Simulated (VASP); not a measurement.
A run of VASP 6.6.1 is set up as follows.

Contents of INCAR:

```
SYSTEM = AlIn2Sb3
PREC = Accurate ; ENCUT = 520
EDIFF = 1E-7 ; ISMEAR = 0
SIGMA = 0.1 ; LREAL = .False.
LASPH = .True. ; NELM = 60
ALGO = Normal ; ISIF = 2
LWAVE = .False. ; LCHARG = .False.
GGA = PE ; NBANDS = 31
```

The input KPOINTS:

```
regular mesh
0
Gamma
  4 4 4
  0 0 0
```

Contents of POSCAR:

```
AlIn2Sb3
1.0
    5.8219162374      0.0000000000      0.0000000000
    0.0000000000      5.8219162374      0.0000000000
    0.0000000000      0.0000000000      5.7259677691
Al In Sb
1 2 3
Direct
    0.0000000000      0.0000000000      0.5000000000
    0.0000000000      0.5000000000      0.5000000000
    0.5000000000      0.0000000000      0.5000000000
    0.0000000000      0.0000000000      0.0000000000
    0.5000000000      0.5000000000      0.5000000000
    0.5000000000      0.5000000000      0.0000000000
```

Potentials or basis: VASP PAW PBE potentials, release 64 (Al, In_d, Sb).

Run with:

```bash
$ cat potpaw_PBE.64/Al/POTCAR potpaw_PBE.64/In_d/POTCAR potpaw_PBE.64/Sb/POTCAR > POTCAR
$ mpirun -np 1 vasp_std > vasp.out
```

Question: Estimate the pressure.

Answer: -0.2 GPa.

Question: Predict the band gap on the k mesh.

Answer: Zero (bands 22 and 23 overlap by 1.69 eV).

Stress tensor (GPa, compression positive):
```
-0.25  0.00  0.00
 0.00 -0.25  0.00
 0.00  0.00 -0.15
```

Caveat: spin-orbit coupling is left out, which moves the levels of the heavy elements.

A run of the PBE single point behind this (6 atoms in its input) took 2.3 min of wall time on one MPI rank of Intel Xeon Platinum 8259CL (Skylake/Cascade Lake). The host was shared, so the time is rough.
